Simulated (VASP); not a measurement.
# B (P6/mmm) in VASP: further runs

B is run at these levels: revPBE; tasks: single point.

Program: VASP 6.6.1. These are calculated values, not measurements. Logs are shortened: lines on timing, memory, paths and dates and some standing lists are left out, and cuts for length are marked.

### Step 1. The cell of the first run

The structure is hexagonal, space group P6/mmm (No. 191). Conventional cell: a = 2.950 Å, b = 2.950 Å, c = 2.913 Å, α = 90.00°, β = 90.00°, γ = 120.00°. B (site symmetry 6/mmm) has 20 B at 2.24 to 2.95 Å within 3.0 Å. Within 2.3 Å of B (site symmetry -6m2) lie 9 B at 1.70 to 2.24 Å.

This isn't the form of B at room conditions, which is rhombohedral.

### Step 2. Single point, revPBE (7.32 Å³/atom)

File INCAR:

```
PREC     = Accurate       # precision mode
ENCUT    = 500            # plane-wave cutoff, eV
EDIFF    = 1E-6           # SCF threshold, eV
ISMEAR   = -1             # smearing method
SIGMA    = 0.1            # smearing width, eV
LREAL    = F              # projectors in reciprocal space
LASPH    = T              # aspherical terms in the spheres
NELM     = 120            # most SCF steps
ALGO     = Normal         # electronic algorithm
ISIF     = 2              # what is computed and relaxed
LWAVE    = F              # write WAVECAR
LCHARG   = F              # write CHGCAR
GGA      = RE             # functional
NBANDS   = 12             # bands
GGA_COMPAT= F
```

File KPOINTS:

```
regular mesh
0
Gamma
  14 14 12
```

File POSCAR:

```
B
1.0
    2.9498621289      0.0000000000      0.0000000000
   -1.4749310645      2.5546555413      0.0000000000
    0.0000000000      0.0000000000      2.9131218758
B
3
Direct
    0.0000000000      1.0000000000      0.0000000000
    0.3333333333      0.6666666667      0.5000000000
    0.6666666667      0.3333333333      0.5000000000
```

Potentials or basis: VASP PAW PBE potentials, release 64 (B).

Launch:

```sh
> cat potpaw_PBE.64/B/POTCAR > POTCAR
> mpirun -np 1 vasp_std > vasp.out
```

OUTCAR:

```text
PREC = Accurate
   ENCUT = 500
   EDIFF = 1E-6
   ISMEAR = -1
   LREAL = F
   LASPH = T
   NELM = 120
   ISIF = 2
   GGA = RE

 ion  position               nearest neighbor table
   1  0.000  0.000  0.000-
   2  0.333  0.667  0.500-   3 1.70   3 1.70   3 1.70
   3  0.667  0.333  0.500-   2 1.70   2 1.70   2 1.70

  LATTYP: Found a hexagonal cell.
 ALAT       =     2.9498621289
 C/A-ratio  =     0.9875450948

  Lattice vectors:

 A1 = (   2.9498621289,   0.0000000000,   0.0000000000)
 A2 = (  -1.4749310645,   2.5546555413,   0.0000000000)
 A3 = (   0.0000000000,   0.0000000000,   2.9131218758)

Analysis of symmetry for initial positions (statically):
=====================================================================
 Subroutine PRICEL returns:
 Original cell was already a primitive cell.

 Routine SETGRP: Setting up the symmetry group for a
 hexagonal supercell.

 Subroutine GETGRP returns: Found 24 space group operations
 (whereof 24 operations were pure point group operations)
 out of a pool of 24 trial point group operations.

The static configuration has the point symmetry D_6h.

Analysis of symmetry for dynamics (positions and initial velocities):
=====================================================================
 Subroutine PRICEL returns:
 Original cell was already a primitive cell.

 Routine SETGRP: Setting up the symmetry group for a
 hexagonal supercell.

 Subroutine GETGRP returns: Found 24 space group operations
 (whereof 24 operations were pure point group operations)
 out of a pool of 24 trial point group operations.

The dynamic configuration has the point symmetry D_6h.

 Subroutine INISYM returns: Found 24 space group operations
 (whereof 24 operations are pure point group operations),
 and found     1 'primitive' translations

----------------------------------------------------------------------------------------

                                     Primitive cell

  volume of cell :      21.9529

  direct lattice vectors                    reciprocal lattice vectors
     2.949862129  0.000000000  0.000000000     0.338998894  0.195721103  0.000000000
    -1.474931064  2.554655541  0.000000000     0.000000000  0.391442206  0.000000000
     0.000000000  0.000000000  2.913121876     0.000000000  0.000000000  0.343274344

  length of vectors
     2.949862129  2.949862129  2.913121876     0.391442206  0.391442206  0.343274344

  position of ions in fractional coordinates (direct lattice)
     0.000000000  0.000000000  0.000000000
     0.333333333  0.666666667  0.500000000
     0.666666667  0.333333333  0.500000000

  ion indices of the primitive-cell ions
   primitive index   ion index
                 1           1
                 2           2
                 3           3

----------------------------------------------------------------------------------------

 KPOINTS: regular mesh

Automatic generation of k-mesh.
 Grid dimensions read from file:
 generate k-points for:   14   14   12

 Generating k-lattice:

  Cartesian coordinates                     Fractional coordinates (reciprocal lattice)
     0.024214207  0.013980079  0.000000000     0.071428571  0.000000000  0.000000000
     0.000000000  0.027960158  0.000000000     0.000000000  0.071428571  0.000000000
     0.000000000  0.000000000  0.028606195     0.000000000  0.000000000  0.083333333

  Length of vectors
     0.027960158  0.027960158  0.028606195

  Shift w.r.t. Gamma in fractional coordinates (k-lattice)
     0.000000000  0.000000000  0.000000000

 Subroutine IBZKPT returns following result:
 ===========================================

 Found    168 irreducible k-points:

 Following reciprocal coordinates:
            Coordinates               Weight
  0.000000  0.000000  0.000000      1.000000
  0.071429  0.000000  0.000000      6.000000
  0.142857 -0.000000  0.000000      6.000000
  0.214286  0.000000  0.000000      6.000000
  0.285714 -0.000000  0.000000      6.000000
  0.357143 -0.000000  0.000000      6.000000
[... 16 lines left out ...]
[... 42 lines left out ...]

  energy without entropy =      -16.27263715  energy(sigma->0) =      -16.27974027

 E-fermi :   7.2331     XC(G=0): -11.9633

 val. band max:        7.1886229800   @ k =   0.2143   0.1429   0.5000
 cond. band min:       7.2335928338   @ k =   0.4286   0.0000   0.0000
 fundamental gap:      0.0449698537
 Fermi energy:         7.2330557864

 k-point     1 :       0.0000    0.0000    0.0000
  band No.  band energies     occupation
      1      -8.8083      2.00000
      2       3.3854      2.00000
      3       6.3174      1.99979
      4       6.3174      1.99979
      5       8.2070      0.00012
      6       8.2070      0.00012
      7       8.8212      0.00000
      8      15.8570      0.00000
      9      16.3638      0.00000
     10      17.4403      0.00000
     11      18.7621      0.00000
     12      20.1664      0.00000

 k-point     2 :       0.0714    0.0000    0.0000
  band No.  band energies     occupation
      1      -8.7142      2.00000
      2       3.4942      2.00000
      3       5.4517      2.00000
      4       5.6975      2.00000
      5       8.4622      0.00001
      6       8.9466      0.00000
      7       9.0007      0.00000
      8      16.0313      0.00000
      9      16.7564      0.00000
     10      17.1925      0.00000
     11      18.4618      0.00000
     12      20.0929      0.00000

 k-point     3 :       0.1429   -0.0000    0.0000
  band No.  band energies     occupation
      1      -8.4320      2.00000
      2       3.8203      2.00000
      3       3.8276      2.00000
      4       4.7311      2.00000
      5       8.5683      0.00000
      6       9.4024      0.00000
      7      10.2437      0.00000
      8      16.3272      0.00000
      9      16.4427      0.00000
     10      17.6377      0.00000
     11      17.7140      0.00000
     12      19.9810      0.00000
[... 286 lines left out ...]
 k-point    23 :       0.2857    0.2857    0.0000
  band No.  band energies     occupation
      1      -4.3574      2.00000
      2      -1.9172      2.00000
      3      -1.7955      2.00000
      4       8.4633      0.00001
      5      10.5064      0.00000
      6      11.0654      0.00000
      7      11.5717      0.00000
      8      12.2330      0.00000
      9      12.9213      0.00000
     10      16.1283      0.00000
     11      17.7955      0.00000
     12      22.8787      0.00000

 k-point    24 :       0.3571    0.2857    0.0000
  band No.  band energies     occupation
      1      -3.2904      2.00000
      2      -3.0774      2.00000
      3      -1.9429      2.00000
      4       9.5174      0.00000
      5      10.0635      0.00000
      6      10.6501      0.00000
      7      11.2731      0.00000
      8      12.3791      0.00000
      9      12.7784      0.00000
     10      16.4891      0.00000
     11      18.1455      0.00000
     12      21.7079      0.00000

 [... further k-points ...]

------------------------ aborting loop because EDIFF is reached ----------------------------------------

  FORCE on cell =-STRESS in cart. coord.  units (eV):
  Direction    XX          YY          ZZ          XY          YZ          ZX
  --------------------------------------------------------------------------------------
  -------------------------------------------------------------------------------------
  Total       -2.3741144     -2.3741144     -1.3444462      0.0000000     -0.0000000      0.0000000
  in kB     -173.2684559   -173.2684559    -98.1208493      0.0000000     -0.0000000      0.0000000
  external PRESSURE =    -148.2192537 kB  Pullay stress =       0.0000000 kB

 VOLUME and BASIS-vectors are now :
 -----------------------------------------------------------------------------
  energy-cutoff  :      500.00
  volume of cell :       21.95
      direct lattice vectors                 reciprocal lattice vectors
     2.949862129  0.000000000  0.000000000     0.338998894  0.195721103  0.000000000
    -1.474931064  2.554655541  0.000000000     0.000000000  0.391442206  0.000000000
     0.000000000  0.000000000  2.913121876     0.000000000  0.000000000  0.343274344

 POSITION                                       TOTAL-FORCE (eV/Angst)
 -----------------------------------------------------------------------------------
      0.00000      0.00000      0.00000         0.000000      0.000000      0.000000
     -0.00000      1.70310      1.45656        -0.000000      0.000000      0.000000
      1.47493      0.85155      1.45656         0.000000     -0.000000     -0.000000
 -----------------------------------------------------------------------------------
    total drift:                                0.000000     -0.000000      0.000000

  FREE ENERGIE OF THE ION-ELECTRON SYSTEM (eV)
  ---------------------------------------------------
  free  energy   TOTEN  =       -16.2868433917 eV

  energy  without entropy=      -16.2726371542  energy(sigma->0) =      -16.27974027
```

Run time: 30 s. Hardware: 1 thread of Intel Xeon 8481C, shared host; peak memory 0.15 GiB.

Results:

- Free energy: -16.2868 eV
- Pressure: -14.8 GPa
- Band gap on the k mesh: zero (an odd number of electrons rules out a gap without spin polarisation)

Caveat: the stress differs along the axes, from -17 to -10 GPa; the PAW data sets were made with another functional, which shifts forces and pressure a little; an odd number of electrons without spin polarisation forces a metal; a magnetic or distorted state may lie lower.

### Step 3. Single point, revPBE

This run uses another cell than the first one, of 6.78 Å³/atom.

File INCAR:

```
SYSTEM = B
PREC = Accurate
ENCUT = 500
EDIFF = 1E-6
ISMEAR = -1
SIGMA = 0.1
LREAL = .FALSE.
LASPH = .TRUE.
NELM = 120
ALGO = Normal
ISIF = 2
LWAVE = .FALSE.
LCHARG = .FALSE.
GGA = RE
NBANDS = 12
GGA_COMPAT = .FALSE.
```

File KPOINTS:

```
Automatic mesh
0
G
  17 17 15
  0 0 0
```

File POSCAR:

```
B
1.0
    2.8751497301      0.0000000000      0.0000000000
   -1.4375748651      2.4899527060      0.0000000000
    0.0000000000      0.0000000000      2.8393400128
B
3
Direct
    0.0000000000      1.0000000000      0.0000000000
    0.3333333333      0.6666666667      0.5000000000
    0.6666666667      0.3333333333      0.5000000000
```

Potentials or basis: VASP PAW PBE potentials, release 64 (B).

Launch:

```sh
> cat potpaw_PBE.64/B/POTCAR > POTCAR
> mpirun -np 1 vasp_std > vasp.out
```

Run time: 29 s. Hardware: 1 thread of Intel Xeon 8481C, shared host; peak memory 0.17 GiB.

It converged, with:

| Quantity | Value |
| --- | --- |
| Free energy | -16.3628 eV |
| Pressure | -0.1 GPa |
| Band gap on the k mesh | zero (an odd number of electrons rules out a gap without spin polarisation) |

Levels at points of the mesh, in eV from the Fermi level:
```csv
k point,band 1,band 2,band 3,band 4,band 5,band 6,band 7,band 8,band 9
"(0.00, 0.00, 0.00)",-16.85,-4.20,-1.03,-1.03,0.91,0.91,2.06,9.40,9.47
```

Caveat: the PAW data sets were made with another functional, which shifts forces and pressure a little; an odd number of electrons without spin polarisation forces a metal; a magnetic or distorted state may lie lower.

### Step 4. Single point, revPBE (6.50 Å³/atom)

This run uses another cell than the first one, of 6.50 Å³/atom.

File INCAR:

```
PREC = Accurate ; ENCUT = 500
EDIFF = 1E-6 ; ISMEAR = -1
SIGMA = 0.1 ; LREAL = False
LASPH = True ; NELM = 120
ALGO = Normal ; ISIF = 2
LWAVE = False ; LCHARG = True
GGA = RE ; LELF = True
LVHAR = True ; NBANDS = 12
GGA_COMPAT = False
```

File KPOINTS:

```
regular mesh
0
Gamma
  14 14 12
```

File POSCAR:

```
B
1.0
    2.8362915920      0.0000000000      0.0000000000
   -1.4181457960      2.4563005712      0.0000000000
    0.0000000000      0.0000000000      2.8009658491
B
3
Direct
    0.0000000000      1.0000000000      0.0000000000
    0.3333333333      0.6666666667      0.5000000000
    0.6666666667      0.3333333333      0.5000000000
```

Launch:

```sh
> cat potpaw_PBE.64/B/POTCAR > POTCAR
> mpirun -np 1 vasp_std > vasp.out
```

Run time: 23 s. Hardware: 1 thread of Intel Xeon 8481C, shared host; peak memory 0.15 GiB.

Results (log left out):

| Item | Value |
| --- | --- |
| Free energy | -16.3414 eV |
| Pressure | 9.7 GPa |
| Band gap on the k mesh | zero (an odd number of electrons rules out a gap without spin polarisation) |

Stress tensor (GPa, compression positive):
```
11.88  0.00  0.00
 0.00 11.88  0.00
 0.00  0.00  5.32
```

Levels at points of the mesh, in eV from the Fermi level:
| k point | band 1 | band 2 | band 3 | band 4 | band 5 | band 6 | band 7 | band 8 |
| --- | --- | --- | --- | --- | --- | --- | --- | --- |
| (0.00, 0.00, 0.00) | -17.24 | -4.34 | -1.04 | -1.04 | 0.93 | 0.93 | 2.36 | 9.73 |
| (0.50, 0.00, 0.00) | -12.55 | -12.20 | -5.56 | 1.14 | 1.59 | 1.64 | 5.13 | 6.15 |
| (0.00, 0.00, 0.50) | -14.07 | -12.52 | -0.13 | -0.13 | 4.00 | 4.00 | 6.76 | 6.76 |
| (0.50, 0.00, 0.50) | -10.23 | -8.63 | -7.82 | -6.41 | -3.32 | 1.60 | 4.12 | 4.61 |

Caveat: the stress differs along the axes, from 5 to 12 GPa; the PAW data sets were made with another functional, which shifts forces and pressure a little; an odd number of electrons without spin polarisation forces a metal; a magnetic or distorted state may lie lower.

### Step 5. Single point, revPBE (7.59 Å³/atom)

This run uses another cell than the first one, of 7.59 Å³/atom.

File INCAR:

```
ALGO = Normal
EDIFF = 1E-6
ENCUT = 500
GGA = RE
GGA_COMPAT = F
ISIF = 2
ISMEAR = -1
LASPH = T
LCHARG = T
LELF = T
LREAL = F
LVHAR = T
LWAVE = F
NBANDS = 12
NELM = 120
PREC = Accurate
SIGMA = 0.1
```

File KPOINTS:

```
k-points
0
Gamma
  14 14 12
```

File POSCAR:

```
B
1.0
    2.9858396031      0.0000000000      0.0000000000
   -1.4929198015      2.5858129479      0.0000000000
    0.0000000000      0.0000000000      2.9486512539
B
3
Direct
    0.0000000000      1.0000000000      0.0000000000
    0.3333333333      0.6666666667      0.5000000000
    0.6666666667      0.3333333333      0.5000000000
```

Launch:

```sh
> cat potpaw_PBE.64/B/POTCAR > POTCAR
> mpirun -np 1 vasp_std > vasp.out
```

Wall time 19 s (1 thread of Intel Xeon 8481C, shared host); peak memory 0.16 GiB.

It converged, with:

* Free energy: -16.1978 eV
* Pressure: -20.3 GPa
* Band gap on the k mesh: zero (an odd number of electrons rules out a gap without spin polarisation)

Stress tensor (GPa, compression positive):
```
-23.93   0.00   0.00
  0.00 -23.93   0.00
  0.00   0.00 -13.05
```

Levels at points of the mesh, in eV from the Fermi level:
```
           k point  band 2  band 3  band 4  band 5  band 6  band 7
(0.00, 0.00, 0.00)   -3.70   -0.88   -0.88    0.99    0.99    1.35
(0.50, 0.00, 0.00)  -11.10   -4.83    0.78    1.16    1.59    4.40
(0.00, 0.00, 0.50)  -11.17   -0.13   -0.13    3.60    3.60    6.33
(0.50, 0.00, 0.50)   -8.19   -6.68   -5.97   -2.89    1.60    3.32
```

Caveat: the stress differs along the axes, from -24 to -13 GPa; the PAW data sets were made with another functional, which shifts forces and pressure a little; an odd number of electrons without spin polarisation forces a metal; a magnetic or distorted state may lie lower.

### Step 6. Single point, revPBE (7.05 Å³/atom)

This run uses another cell than the first one, of 7.05 Å³/atom.

File INCAR:

```
SYSTEM = B
  PREC = Accurate
  ENCUT = 500
  EDIFF = 1E-6
  ISMEAR = -1
  SIGMA = 0.1
  LREAL = .FALSE.
  LASPH = .TRUE.
  NELM = 120
  ALGO = Normal
  ISIF = 2
  LWAVE = .FALSE.
  LCHARG = .TRUE.
  GGA = RE
  LELF = .TRUE.
  LVHAR = .TRUE.
  NBANDS = 12
  GGA_COMPAT = .FALSE.
```

File KPOINTS:

```
regular mesh
0
G
  14 14 12
  0 0 0
```

File POSCAR:

```
B
1.0
    2.9129849864      0.0000000000      0.0000000000
   -1.4564924932      2.5227189991      0.0000000000
    0.0000000000      0.0000000000      2.8767040346
B
3
Direct
    0.0000000000      1.0000000000      0.0000000000
    0.3333333333      0.6666666667      0.5000000000
    0.6666666667      0.3333333333      0.5000000000
```

Potentials or basis: VASP PAW PBE potentials, release 64 (B).

Launch:

```sh
> cat potpaw_PBE.64/B/POTCAR > POTCAR
> mpirun -np 1 vasp_std > vasp.out
```

Run time: 31 s. Hardware: 1 thread of Intel Xeon (Emerald Rapids), shared host; peak memory 0.15 GiB.

The run converged. Its results:

* Free energy: -16.3451 eV
* Pressure: -8.2 GPa
* Band gap on the k mesh: zero (an odd number of electrons rules out a gap without spin polarisation)

Stress tensor (GPa, compression positive):
```
-9.34  0.00  0.00
 0.00 -9.34  0.00
 0.00  0.00 -5.79
```

Levels at points of the mesh, in eV from the Fermi level:
```
           k point  band 2  band 3  band 4  band 5  band 6  band 7
(0.00, 0.00, 0.00)   -4.00   -0.96   -0.96    0.96    0.96    1.84
(0.50, 0.00, 0.00)  -11.62   -5.18    1.15    1.19    1.59    4.74
(0.00, 0.00, 0.50)  -11.80   -0.13   -0.13    3.79    3.79    6.53
(0.50, 0.00, 0.50)   -8.40   -7.22   -6.17   -3.09    1.60    3.69
```

Caveat: the cell stands under tension; the PAW data sets were made with another functional, which shifts forces and pressure a little; an odd number of electrons without spin polarisation forces a metal; a magnetic or distorted state may lie lower.

### Step 7. Summary

```csv
cell,k mesh,gap on the mesh (eV),pressure (GPa)
"a = 2.950, b = 2.950, c = 2.913 Å, angles 90.0, 90.0, 120.0°, 3 atoms",14 × 14 × 12,none,-14.8
"a = 2.875, b = 2.875, c = 2.839 Å, angles 90.0, 90.0, 120.0°, 3 atoms",17 × 17 × 15,none,-0.1
"a = 2.836, b = 2.836, c = 2.801 Å, angles 90.0, 90.0, 120.0°, 3 atoms",14 × 14 × 12,none,9.7
"a = 2.986, b = 2.986, c = 2.949 Å, angles 90.0, 90.0, 120.0°, 3 atoms",14 × 14 × 12,none,-20.3
"a = 2.913, b = 2.913, c = 2.877 Å, angles 90.0, 90.0, 120.0°, 3 atoms",14 × 14 × 12,none,-8.2
```

Alike in all rows: task single point; level revPBE; potentials or basis VASP PAW PBE potentials, release 64 (B); no spin polarisation; cutoff (eV) 500; smearing fermi-dirac 0.1 eV.

Caveats: the PAW data sets were made with another functional, which shifts forces and pressure a little; an odd number of electrons without spin polarisation forces a metal; a magnetic or distorted state may lie lower; the stress differs along the axes, from -17 to -10 GPa (at least some runs); the stress differs along the axes, from 5 to 12 GPa (at least some runs); the stress differs along the axes, from -24 to -13 GPa (at least some runs); the cell stands under tension (at least some runs).

Absolute energies hang on the potentials; compare differences alone.

The gap in the log of VASP goes by the Fermi energy; the results here count the filled bands.